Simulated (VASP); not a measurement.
# GeN3 (I4/mcm) in VASP: single point with PBE

Aim: the single point of GeN3 with PBE.

Program: VASP 6.6.1. These are calculated values, not measurements. Logs are shortened: lines on timing, memory, paths and dates and some standing lists are left out, and cuts for length are marked.

## (1) The cell of the first run

Symmetry: I4/mcm, No. 140, tetragonal system. Conventional cell: a = 5.283 Å, b = 5.283 Å, c = 6.131 Å, α = 90.00°, β = 90.00°, γ = 90.00°. N (site symmetry m2m) has 1 N at 1.17 Å within 1.6 Å. Within 2.0 Å of N (site symmetry 422) lie 2 Ge at 1.53 Å. Ge (site symmetry 4/m) has 2 N at 1.53 Å within 2.0 Å.

## (2) Single point, PBE

INCAR reads:

```
SYSTEM = GeN3
  PREC = Accurate
  ENCUT = 600
  EDIFF = 1E-6
  ISMEAR = 0
  SIGMA = 0.013
  LREAL = .FALSE.
  LASPH = .TRUE.
  NELM = 120
  ALGO = Normal
  ISIF = 2
  LWAVE = .FALSE.
  LCHARG = .TRUE.
  GGA = PE
  LELF = .TRUE.
  LVHAR = .TRUE.
  NBANDS = 39
  GGA_COMPAT = .FALSE.
```

KPOINTS reads:

```
Automatic mesh
0
G
  6 6 6
  0 0 0
```

POSCAR reads:

```
GeN3
1.0
   -2.6412830000      2.6412830000      3.0654830000
    2.6412830000     -2.6412830000      3.0654830000
    2.6412830000      2.6412830000     -3.0654830000
N Ge
6 2
Direct
    0.5781812873      0.0781812873      0.6563625745
    0.0781812873      0.4218187127      0.5000000000
    0.4218187127      0.9218187127      0.3436374255
    0.9218187127      0.5781812873      0.5000000000
    0.2500000000      0.2500000000      0.0000000000
    0.7500000000      0.7500000000      0.0000000000
    0.0000000000      0.0000000000      0.0000000000
    0.5000000000      0.5000000000      0.0000000000
```

Potentials or basis: VASP PAW PBE potentials, release 64 (N, Ge_d).

Started as:

```console
$ cat potpaw_PBE.64/N/POTCAR potpaw_PBE.64/Ge_d/POTCAR > POTCAR
$ mpirun -np 1 vasp_std > vasp.out
```

OUTCAR:

```text
SYSTEM = GeN3
   PREC = Accurate
   ENCUT = 600
   EDIFF = 1E-6
   ISMEAR = 0
   LREAL = .FALSE.
   LASPH = .TRUE.
   NELM = 120
   ISIF = 2
   GGA = PE

 ion  position               nearest neighbor table
   1  0.578  0.078  0.656-   3 1.17   7 2.27   8 2.27
   2  0.078  0.422  0.500-   4 1.17   8 2.27   7 2.27
   3  0.422  0.922  0.344-   1 1.17   7 2.27   8 2.27
   4  0.922  0.578  0.500-   2 1.17   7 2.27   8 2.27
   5  0.250  0.250  0.000-   7 1.53   8 1.53
   6  0.750  0.750  0.000-   7 1.53   8 1.53
   7  0.000  0.000  0.000-   5 1.53   6 1.53   2 2.27   4 2.27   3 2.27   1 2.27
   8  0.500  0.500  0.000-   5 1.53   6 1.53   4 2.27   2 2.27   1 2.27   3 2.27

  LATTYP: Found a body centered tetragonal cell.
 ALAT       =     5.2825660000
 C/A-ratio  =     1.1606037672

  Lattice vectors:

 A1 = (  -2.6412830000,   2.6412830000,   3.0654830000)
 A2 = (   2.6412830000,  -2.6412830000,   3.0654830000)
 A3 = (   2.6412830000,   2.6412830000,  -3.0654830000)

Analysis of symmetry for initial positions (statically):
=====================================================================
 Subroutine PRICEL returns:
 Original cell was already a primitive cell.

 Routine SETGRP: Setting up the symmetry group for a
 body centered tetragonal supercell.

 Subroutine GETGRP returns: Found 16 space group operations
 (whereof  8 operations were pure point group operations)
 out of a pool of 16 trial point group operations.

The static configuration has the point symmetry C_4h.
 The point group associated with its full space group is D_4h.

Analysis of symmetry for dynamics (positions and initial velocities):
=====================================================================
 Subroutine PRICEL returns:
 Original cell was already a primitive cell.

 Routine SETGRP: Setting up the symmetry group for a
 body centered tetragonal supercell.

 Subroutine GETGRP returns: Found 16 space group operations
 (whereof  8 operations were pure point group operations)
 out of a pool of 16 trial point group operations.

The dynamic configuration has the point symmetry C_4h.
 The point group associated with its full space group is D_4h.

 Subroutine INISYM returns: Found 16 space group operations
 (whereof  8 operations are pure point group operations),
[... 104 lines left out ...]
   LSORBIT =      F    spin-orbit coupling
   LASPH  =      T    aspherical Exc in radial PAW
   ENCUT  =  600.0 eV  44.10 Ry    6.64 a.u.   9.65  9.65  9.65*2*pi/ulx,y,z
   NELM   =    120;   NELMIN=  2; NELMDL= -5     # of ELM steps
   EDIFF  = 0.1E-05   stopping-criterion for ELM
   LREAL  =      F    real-space projection
   EDIFFG = 0.1E-04   stopping-criterion for IOM
   NSW    =      0    number of steps for IOM
   IBRION =     -1    ionic relax: 0-MD 1-quasi-New 2-CG
   NFREE  =      0    steps in history (QN), initial steepest desc. (CG)
   ISIF   =      2    stress and relaxation
   ISYM   =      2    0-nonsym 1-usesym 2-fastsym
   POTIM  = 0.5000    time-step for ionic-motion
   TEBEG  =    0.0;   TEEND  =   0.0 temperature during run
   PSTRESS=    0.0 pullay stress
   NELECT =      58.0000    total number of electrons
   NUPDOWN=      -1.0000    fix difference up-down
   EMIN   =  10.00;   EMAX   =-10.00  energy-range for DOS
   EFERMI =   0.00;   METHOD = LEGACY
   ISMEAR =     0;   SIGMA  =   0.01  broadening in eV -4-tet -1-fermi 0-gaus
   EFERMI_NEDOS =   21; number of points for ismear=-14 and -15
   IALGO  =     38    algorithm
   IMIX   =      4    mixing-type and parameters
     AMIX     =   0.40;   BMIX     =  1.00
     AMIX_MAG =   1.60;   BMIX_MAG =  1.00
  volume/ion in A,a.u.               =      10.69        72.16
  Fermi-wavevector in a.u.,A,eV,Ry     =   1.438206  2.717816 28.142805  2.068438
  Thomas-Fermi vector in A             =   2.557199
   LORBIT       =      0    0 simple, 1 ext, 2 COOP (PROOUT), +10 PAW based schemes
   GGA     = PE    functional components
   LHFCALC =     F    Hartree Fock is set to
   AEXX    =    0.0000 exact exchange contribution
   IVDW    =     0    specifies the selected vdW correction
   LEPSILON=     F    determine dielectric tensor
   LRPA    =     F    only Hartree local field effects (RPA)
 non-spin polarized calculation
 Gauss-broadening in eV      SIGMA  =   0.01
  energy-cutoff  :      600.00
  volume of cell :       85.54
 maximum number of plane-waves:      2882
 NGX is ok and might be reduce to    40

 number of electron      57.9999993 magnetization

 Free energy of the ion-electron system (eV)
  ---------------------------------------------------
  ext. energy  EPLUGINS =         0.00000000
  ---------------------------------------------------
  free energy    TOTEN  =       -48.54941332 eV

  energy without entropy =      -48.54915511  energy(sigma->0) =      -48.54928421

 E-fermi :   6.1250     XC(G=0): -10.8816

 val. band max:        6.0748468070   @ k =   0.1667   0.1667   0.0000
 cond. band min:       6.1279499815   @ k =  -0.1667   0.5000   0.1667
 fundamental gap:      0.0531031745
 Fermi energy:         6.1250209253

 k-point     1 :       0.0000    0.0000    0.0000
  band No.  band energies     occupation
      1     -20.6051      2.00000
      2     -20.2526      2.00000
      3     -19.7432      2.00000
      4     -19.6923      2.00000
      5     -19.6920      2.00000
      6     -19.6708      2.00000
[... 997 lines left out ...]
     38      12.8982      0.00000
     39      14.2008      0.00000

 [... further k-points ...]
[... 5 lines left out ...]
  --------------------------------------------------------------------------------------
  -------------------------------------------------------------------------------------
  Total        7.3802157      7.3802157     63.2560555      0.0000000      0.0000000      0.0000000
  in kB      138.2263570    138.2263570   1184.7423511      0.0000000      0.0000000      0.0000000
  external PRESSURE =     487.0650217 kB  Pullay stress =       0.0000000 kB

 VOLUME and BASIS-vectors are now :
 -----------------------------------------------------------------------------
  energy-cutoff  :      600.00
  volume of cell :       85.54
      direct lattice vectors                 reciprocal lattice vectors
    -2.641283000  2.641283000  3.065483000     0.000000000  0.189301942  0.163106434
     2.641283000 -2.641283000  3.065483000     0.189301942  0.000000000  0.163106434
     2.641283000  2.641283000 -3.065483000     0.189301942  0.189301942  0.000000000

 POSITION                                       TOTAL-FORCE (eV/Angst)
 -----------------------------------------------------------------------------------
      0.41300      3.05428      0.00000         0.449510      0.449510      0.000000
      2.22829      0.41300      0.00000        -0.449510      0.449510      0.000000
      2.22829     -0.41300      3.06548        -0.449510     -0.449510     -0.000000
      0.41300      2.22829      3.06548         0.449510     -0.449510      0.000000
      0.00000      0.00000      1.53274        -0.000000      0.000000      0.000000
      0.00000      0.00000      4.59822         0.000000      0.000000      0.000000
      0.00000      0.00000      0.00000         0.000000     -0.000000      0.000000
      0.00000      0.00000      3.06548         0.000000     -0.000000      0.000000
 -----------------------------------------------------------------------------------
    total drift:                               -0.000000     -0.000000      0.000000

  FREE ENERGIE OF THE ION-ELECTRON SYSTEM (eV)
  ---------------------------------------------------
  free  energy   TOTEN  =       -48.5494133153 eV

  energy  without entropy=      -48.5491551144  energy(sigma->0) =      -48.54928421
```

OSZICAR:

```text
N       E                     dE             d eps       ncg     rms          rms(c)
DAV:   1     0.723561641118E+03    0.72356E+03   -0.30532E+04  3174   0.376E+03
DAV:   2     0.778481566874E+02   -0.64571E+03   -0.60693E+03  2467   0.101E+03
DAV:   3    -0.485866334580E+02   -0.12643E+03   -0.12349E+03  2746   0.241E+02
DAV:   4    -0.578400586579E+02   -0.92534E+01   -0.91681E+01  2827   0.756E+01
DAV:   5    -0.581035324740E+02   -0.26347E+00   -0.26211E+00  2797   0.128E+01    0.202E+01
DAV:   6    -0.488443422060E+02    0.92592E+01   -0.29404E+01  3573   0.561E+01    0.811E+00
DAV:   7    -0.486529835516E+02    0.19136E+00   -0.46958E+00  2694   0.136E+01    0.525E+00
DAV:   8    -0.485617355615E+02    0.91248E-01   -0.39334E-01  3010   0.515E+00    0.213E+00
DAV:   9    -0.485488103609E+02    0.12925E-01   -0.51884E-02  3087   0.169E+00    0.461E-01
DAV:  10    -0.485490563399E+02   -0.24598E-03   -0.13739E-02  2904   0.853E-01    0.197E-01
DAV:  11    -0.485493642970E+02   -0.30796E-03   -0.16873E-03  3415   0.476E-01    0.657E-02
DAV:  12    -0.485494093733E+02   -0.45076E-04   -0.18941E-04  3326   0.193E-01    0.988E-03
DAV:  13    -0.485494126435E+02   -0.32702E-05   -0.26228E-05  3835   0.677E-02    0.908E-03
DAV:  14    -0.485494133153E+02   -0.67173E-06   -0.39908E-06  2640   0.149E-02
   1 F= -.48549413E+02 E0= -.48549284E+02  d E =-.258201E-03
```

Wall time 2.6 min (1 thread of Intel Xeon (Emerald Rapids), shared host); peak memory 0.3 GiB.

Results:

```yaml
Free_energy: -48.5494 eV
Pressure: 48.7 GPa
Largest_force: 0.636 eV/Å
Band_gap_on_the_k_mesh: zero (bands 29 and 30 overlap by 1.05 eV)
```

Forces on the atoms (eV/Å):
```
N    0.450  0.450  0.000
N   -0.450  0.450  0.000
N   -0.450 -0.450  0.000
N    0.450 -0.450  0.000
N    0.000  0.000  0.000
N    0.000  0.000  0.000
Ge   0.000  0.000  0.000
Ge   0.000  0.000  0.000
```

Levels at points of the mesh, in eV from the Fermi level:
```
           k point  band 25  band 26  band 27  band 28  band 29  band 30  band 31  band 32  band 33  band 34
(0.00, 0.00, 0.00)    -3.94    -3.94    -3.61    -3.61     0.49     0.95     1.86     1.86     2.89     4.11
(0.50, 0.00, 0.00)    -3.64    -3.64    -3.39    -3.39     0.08     0.08     1.27     1.27     4.82     4.82
(0.50, 0.50, 0.00)    -5.77    -3.02    -2.66    -2.65    -2.18     0.68     1.12     1.20     2.78     3.64
(0.50, 0.50, 0.50)    -3.45    -3.45    -2.93    -2.93    -2.02     0.78     1.49     1.49     4.07     4.07
```

Caveat: the standard files for N, O and F lose accuracy on very short bonds; the stress differs along the axes, from 14 to 118 GPa.

The gap in the log of VASP goes by the Fermi energy; the results here count the filled bands.